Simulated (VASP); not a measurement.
# CoW3 (Pm-3m) in VASP: single point with PBEsol

Aim: the single point of CoW3 with PBEsol.

Program: VASP 6.6.1. These are calculated values, not measurements. Logs are shortened: lines on timing, memory, paths and dates and some standing lists are left out, and cuts for length are marked.

## (1) The cell of the first run

It takes space group Pm-3m (No. 221, cubic). The conventional cell has a = 3.858 Å, b = 3.858 Å, c = 3.858 Å, α = 90.00°, β = 90.00°, γ = 90.00°. Co (site symmetry m-3m) has 12 W at 2.73 Å within 3.6 Å. Within 3.6 Å of W (site symmetry 4/mmm) lie 8 W at 2.73 Å and 4 Co at 2.73 Å. Within 3.6 Å of W (site symmetry 4/mmm) lie 4 Co at 2.73 Å and 8 W at 2.73 Å.

## (2) Single point, PBEsol

File INCAR:

```
SYSTEM = CoW3
ALGO = Fast
EDIFF = 1E-6
ENCUT = 520
GGA = PS
ISIF = 2
ISMEAR = 0
LASPH = .TRUE.
LCHARG = .FALSE.
LREAL = .FALSE.
LWAVE = .FALSE.
NBANDS = 61
NELM = 100
PREC = Accurate
SIGMA = 0.15
```

File KPOINTS:

```
k-points
0
G
  12 12 6
  0 0 0
```

File POSCAR:

```
CoW3
1.0
    3.8582449768      0.0000000000      0.0000000000
    0.0000000000      3.8582449768      0.0000000000
    0.0000000000      0.0000000000      7.7164899537
Co W
2 6
Direct
    0.0000000000      0.0000000000      0.5000000000
    0.0000000000      0.0000000000      0.0000000000
    0.0000000000      0.5000000000      0.2500000000
    0.0000000000      0.5000000000      0.7500000000
    0.5000000000      0.0000000000      0.2500000000
    0.5000000000      0.0000000000      0.7500000000
    0.5000000000      0.5000000000      0.5000000000
    0.5000000000      0.5000000000      0.0000000000
```

Potentials or basis: VASP PAW PBE potentials, release 64 (Co, W_sv).

Launch:

```bash
$ cat potpaw_PBE.64/Co/POTCAR potpaw_PBE.64/W_sv/POTCAR > POTCAR
$ mpirun -np 1 vasp_std > vasp.out
```

OUTCAR:

```text
SYSTEM = CoW3
   EDIFF = 1E-6
   ENCUT = 520
   GGA = PS
   ISIF = 2
   ISMEAR = 0
   LASPH = .TRUE.
   LREAL = .FALSE.
   NELM = 100
   PREC = Accurate

 ion  position               nearest neighbor table
   1  0.000  0.000  0.500-   7 2.73   7 2.73   7 2.73   7 2.73   3 2.73   3 2.73   4 2.73   4 2.73
                             5 2.73   6 2.73   5 2.73   6 2.73
   2  0.000  0.000  0.000-   8 2.73   8 2.73   8 2.73   8 2.73   3 2.73   3 2.73   4 2.73   4 2.73
                             5 2.73   6 2.73   5 2.73   6 2.73
   3  0.000  0.500  0.250-   5 2.73   5 2.73   5 2.73   5 2.73   8 2.73   1 2.73   2 2.73   2 2.73
                             1 2.73   7 2.73   8 2.73   7 2.73
   4  0.000  0.500  0.750-   6 2.73   6 2.73   6 2.73   6 2.73   8 2.73   1 2.73   2 2.73   2 2.73
                             1 2.73   7 2.73   8 2.73   7 2.73
   5  0.500  0.000  0.250-   3 2.73   3 2.73   3 2.73   3 2.73   8 2.73   2 2.73   7 2.73   8 2.73
                             1 2.73   2 2.73   1 2.73   7 2.73
   6  0.500  0.000  0.750-   4 2.73   4 2.73   4 2.73   4 2.73   8 2.73   2 2.73   7 2.73   8 2.73
                             1 2.73   2 2.73   1 2.73   7 2.73
   7  0.500  0.500  0.500-   1 2.73   1 2.73   1 2.73   1 2.73   6 2.73   3 2.73   5 2.73   6 2.73
                             4 2.73   3 2.73   4 2.73   5 2.73
   8  0.500  0.500  0.000-   2 2.73   2 2.73   2 2.73   2 2.73   6 2.73   3 2.73   5 2.73   6 2.73
                             4 2.73   3 2.73   4 2.73   5 2.73

  LATTYP: Found a simple tetragonal cell.
 ALAT       =     3.8582449768
 C/A-ratio  =     2.0000000000

  Lattice vectors:

 A1 = (   3.8582449768,   0.0000000000,   0.0000000000)
 A2 = (   0.0000000000,   3.8582449768,   0.0000000000)
 A3 = (   0.0000000000,   0.0000000000,   7.7164899537)

Analysis of symmetry for initial positions (statically):
=====================================================================
 Subroutine PRICEL returns following result:

  LATTYP: Found a simple cubic cell.
 ALAT       =     3.8582449768

  Lattice vectors:

 A1 = (   3.8582449768,   0.0000000000,   0.0000000000)
 A2 = (   0.0000000000,   3.8582449768,   0.0000000000)
 A3 = (   0.0000000000,   0.0000000000,   3.8582449768)

   2 primitive cells build up your supercell.

 Routine SETGRP: Setting up the symmetry group for a
 simple tetragonal supercell.

 Subroutine GETGRP returns: Found 16 space group operations
 (whereof 16 operations were pure point group operations)
 out of a pool of 16 trial point group operations.

The static configuration has the point symmetry D_4h.

Analysis of symmetry for dynamics (positions and initial velocities):
=====================================================================
 Subroutine PRICEL returns following result:

  LATTYP: Found a simple cubic cell.
 ALAT       =     3.8582449768

  Lattice vectors:

 A1 = (   3.8582449768,   0.0000000000,   0.0000000000)
 A2 = (   0.0000000000,   3.8582449768,   0.0000000000)
 A3 = (   0.0000000000,   0.0000000000,   3.8582449768)

   2 primitive cells build up your supercell.

 Routine SETGRP: Setting up the symmetry group for a
 simple tetragonal supercell.

 Subroutine GETGRP returns: Found 16 space group operations
 (whereof 16 operations were pure point group operations)
 out of a pool of 16 trial point group operations.

The dynamic configuration has the point symmetry D_4h.

 Subroutine INISYM returns: Found 16 space group operations
 (whereof 16 operations are pure point group operations),
 and found     2 'primitive' translations

----------------------------------------------------------------------------------------

                                     Primitive cell

  volume of cell :      57.4340

  direct lattice vectors                    reciprocal lattice vectors
     3.858244977  0.000000000  0.000000000     0.259185201  0.000000000  0.000000000
     0.000000000  3.858244977  0.000000000     0.000000000  0.259185201  0.000000000
     0.000000000  0.000000000  3.858244977     0.000000000  0.000000000  0.259185201

  length of vectors
     3.858244977  3.858244977  3.858244977     0.259185201  0.259185201  0.259185201

  position of ions in fractional coordinates (direct lattice)
     0.000000000  0.000000000  0.000000000
     0.000000000  0.500000000  0.500000000
     0.500000000  0.000000000  0.500000000
     0.500000000  0.500000000  0.000000000

  ion indices of the primitive-cell ions
   primitive index   ion index
                 1           1
                 2           3
                 3           5
                 4           7

----------------------------------------------------------------------------------------

 KPOINTS: k-points

Automatic generation of k-mesh.
 Grid dimensions read from file:
 generate k-points for:   12   12    6

 Generating k-lattice:

  Cartesian coordinates                     Fractional coordinates (reciprocal lattice)
     0.021598767  0.000000000  0.000000000     0.083333333  0.000000000  0.000000000
     0.000000000  0.021598767  0.000000000     0.000000000  0.083333333  0.000000000
     0.000000000  0.000000000  0.021598767     0.000000000  0.000000000  0.166666667

  Length of vectors
     0.021598767  0.021598767  0.021598767

  Shift w.r.t. Gamma in fractional coordinates (k-lattice)
     0.000000000  0.000000000  0.000000000

 Subroutine IBZKPT returns following result:
 ===========================================

 Found    112 irreducible k-points:

 Following reciprocal coordinates:
            Coordinates               Weight
  0.000000  0.000000  0.000000      1.000000
  0.083333  0.000000  0.000000      4.000000
  0.166667  0.000000  0.000000      4.000000
  0.250000  0.000000  0.000000      4.000000
  0.333333  0.000000  0.000000      4.000000
  0.416667  0.000000  0.000000      4.000000
[... 16 lines left out ...]
  0.333333  0.333333  0.000000      4.000000
  0.416667  0.333333  0.000000      8.000000
 [... further k-points ...]
   k-points           NKPTS =    112   k-points in BZ     NKDIM =    112   number of bands    NBANDS=     61
   number of dos      NEDOS =    301   number of ions     NIONS =      8
   total plane-waves  NPLWV =  54000
   dimension x,y,z NGX =    30 NGY =   30 NGZ =   60
   dimension x,y,z NGXF=    60 NGYF=   60 NGZF=  120
   ions per type =               2   6
   NGX,Y,Z   is equivalent  to a cutoff of  12.93, 12.93, 12.93 a.u.
   NGXF,Y,Z  is equivalent  to a cutoff of  25.85, 25.85, 25.85 a.u.
 SYSTEM =  CoW3
   PREC   = accura    normal or accurate (medium, high low for compatibility)
   ISTART =      0    job   : 0-new  1-cont  2-samecut
   ICHARG =      2    charge: 1-file 2-atom 10-const
   ISPIN  =      1    spin polarized calculation?
   LNONCOLLINEAR =      F non collinear calculations
   LSORBIT =      F    spin-orbit coupling
   LASPH  =      T    aspherical Exc in radial PAW
   ENCUT  =  520.0 eV  38.22 Ry    6.18 a.u.   7.17  7.17 14.35*2*pi/ulx,y,z
   NELM   =    100;   NELMIN=  2; NELMDL= -5     # of ELM steps
   EDIFF  = 0.1E-05   stopping-criterion for ELM
   LREAL  =      F    real-space projection
   EDIFFG = 0.1E-04   stopping-criterion for IOM
   NSW    =      0    number of steps for IOM
   IBRION =     -1    ionic relax: 0-MD 1-quasi-New 2-CG
   NFREE  =      0    steps in history (QN), initial steepest desc. (CG)
   ISIF   =      2    stress and relaxation
   ISYM   =      2    0-nonsym 1-usesym 2-fastsym
   POTIM  = 0.5000    time-step for ionic-motion
   TEBEG  =    0.0;   TEEND  =   0.0 temperature during run
   PSTRESS=    0.0 pullay stress
   NELECT =     102.0000    total number of electrons
   NUPDOWN=      -1.0000    fix difference up-down
   EMIN   =  10.00;   EMAX   =-10.00  energy-range for DOS
   EFERMI =   0.00;   METHOD = LEGACY
   ISMEAR =     0;   SIGMA  =   0.15  broadening in eV -4-tet -1-fermi 0-gaus
   EFERMI_NEDOS =   21; number of points for ismear=-14 and -15
   IALGO  =     68    algorithm
   IMIX   =      4    mixing-type and parameters
     AMIX     =   0.40;   BMIX     =  1.00
     AMIX_MAG =   1.60;   BMIX_MAG =  1.00
  volume/ion in A,a.u.               =      14.36        96.90
  Fermi-wavevector in a.u.,A,eV,Ry     =   1.573530  2.973541 33.687989  2.475997
  Thomas-Fermi vector in A             =   2.674801
   LORBIT       =      0    0 simple, 1 ext, 2 COOP (PROOUT), +10 PAW based schemes
   GGA     = PS    functional components
   LHFCALC =     F    Hartree Fock is set to
   AEXX    =    0.0000 exact exchange contribution
   IVDW    =     0    specifies the selected vdW correction
   LEPSILON=     F    determine dielectric tensor
   LRPA    =     F    only Hartree local field effects (RPA)
 non-spin polarized calculation
 RMM-DIIS sequential band-by-band and
 Gauss-broadening in eV      SIGMA  =   0.15
  energy-cutoff  :      520.00
  volume of cell :      114.87
 maximum number of plane-waves:      3116
 NGX is ok and might be reduce to    30
   NGX = 15   NGY = 15   NGZ = 29

 number of electron     102.0000041 magnetization

 Free energy of the ion-electron system (eV)
  ---------------------------------------------------
  ext. energy  EPLUGINS =         0.00000000
  ---------------------------------------------------
  free energy    TOTEN  =       -96.31139963 eV

  energy without entropy =      -96.20634794  energy(sigma->0) =      -96.25887378

 E-fermi :  10.8098     XC(G=0): -13.8113

 val. band max:       10.7978134479   @ k =   0.1667   0.1667   0.0000
 cond. band min:      10.8124250612   @ k =   0.2500   0.1667   0.5000
 fundamental gap:      0.0146116133
 Fermi energy:        10.8097834354

 k-point     1 :       0.0000    0.0000    0.0000
  band No.  band energies     occupation
      1     -62.7819      2.00000
      2     -62.7190      2.00000
      3     -62.6561      2.00000
      4     -62.5931      2.00000
      5     -62.5931      2.00000
      6     -62.5927      2.00000
[... 53 lines left out ...]
     60      13.9908      0.00000
     61      13.9908      0.00000

 k-point     2 :       0.0833    0.0000    0.0000
  band No.  band energies     occupation
      1     -62.7791      2.00000
      2     -62.7168      2.00000
      3     -62.6561      2.00000
      4     -62.5960      2.00000
      5     -62.5948      2.00000
      6     -62.5931      2.00000
[... 1397 lines left out ...]
     60      13.7764      0.00000
     61      14.0786      0.00000

 k-point    24 :       0.4167    0.3333    0.0000
  band No.  band energies     occupation
      1     -62.6950      2.00000
      2     -62.6635      2.00000
      3     -62.6553      2.00000
      4     -62.6492      2.00000
      5     -62.6472      2.00000
      6     -62.6230      2.00000
[... 53 lines left out ...]
     60      13.7547      0.00000
     61      14.0596      0.00000

 [... further k-points ...]
[... 5 lines left out ...]
  --------------------------------------------------------------------------------------
  -------------------------------------------------------------------------------------
  Total        0.4750305      0.4750305      0.4750774      0.0000000      0.0000000      0.0000000
  in kB        6.6257145      6.6257145      6.6263678      0.0000000      0.0000000      0.0000000
  external PRESSURE =       6.6259323 kB  Pullay stress =       0.0000000 kB

 VOLUME and BASIS-vectors are now :
 -----------------------------------------------------------------------------
  energy-cutoff  :      520.00
  volume of cell :      114.87
      direct lattice vectors                 reciprocal lattice vectors
     3.858244977  0.000000000  0.000000000     0.259185201  0.000000000  0.000000000
     0.000000000  3.858244977  0.000000000     0.000000000  0.259185201  0.000000000
     0.000000000  0.000000000  7.716489954     0.000000000  0.000000000  0.129592601

 POSITION                                       TOTAL-FORCE (eV/Angst)
 -----------------------------------------------------------------------------------
      0.00000      0.00000      3.85824        -0.000000      0.000000     -0.000000
      0.00000      0.00000      0.00000        -0.000000      0.000000     -0.000000
      0.00000      1.92912      1.92912        -0.000000      0.000000     -0.000000
      0.00000      1.92912      5.78737        -0.000000      0.000000      0.000000
      1.92912      0.00000      1.92912        -0.000000      0.000000     -0.000000
      1.92912      0.00000      5.78737        -0.000000      0.000000      0.000000
      1.92912      1.92912      3.85824         0.000000     -0.000000     -0.000000
      1.92912      1.92912      0.00000         0.000000     -0.000000     -0.000000
 -----------------------------------------------------------------------------------
    total drift:                                0.000000      0.000000      0.000000

  FREE ENERGIE OF THE ION-ELECTRON SYSTEM (eV)
  ---------------------------------------------------
  free  energy   TOTEN  =       -96.3113996254 eV

  energy  without entropy=      -96.2063479422  energy(sigma->0) =      -96.25887378
```

Run time: 9.7 min. Hardware: 1 thread of Intel Xeon 6975P-C (Granite Rapids), shared host; peak memory 0.64 GiB.

Results:

* Free energy: -96.3114 eV
* Pressure: 0.7 GPa
* Band gap on the k mesh: zero (bands 51 and 52 overlap by 1.73 eV)

Levels at points of the mesh, in eV from the Fermi level:
```csv
k point,band 48,band 49,band 50,band 51,band 52,band 53,band 54,band 55
"(0.00, 0.00, 0.00)",0.26,0.42,0.42,0.66,1.01,1.90,1.90,1.90
"(0.50, 0.00, 0.00)",-0.98,0.06,0.26,0.26,0.59,0.59,0.66,1.01
"(0.50, 0.50, 0.00)",-0.86,-0.86,0.53,0.53,0.53,0.59,0.59,1.02
"(0.00, 0.00, 0.50)",0.50,0.50,0.50,0.54,0.54,1.40,1.40,2.69
"(0.50, 0.00, 0.50)",-1.20,-0.28,-0.28,0.32,0.32,1.01,1.01,1.07
"(0.50, 0.50, 0.50)",-0.85,-0.47,-0.47,-0.47,-0.47,-0.43,-0.43,-0.20
```

Caveat: the PAW data sets were made with another functional, which shifts forces and pressure a little; spin-orbit coupling is left out, which moves the levels of the heavy elements; the run has no spin polarisation.
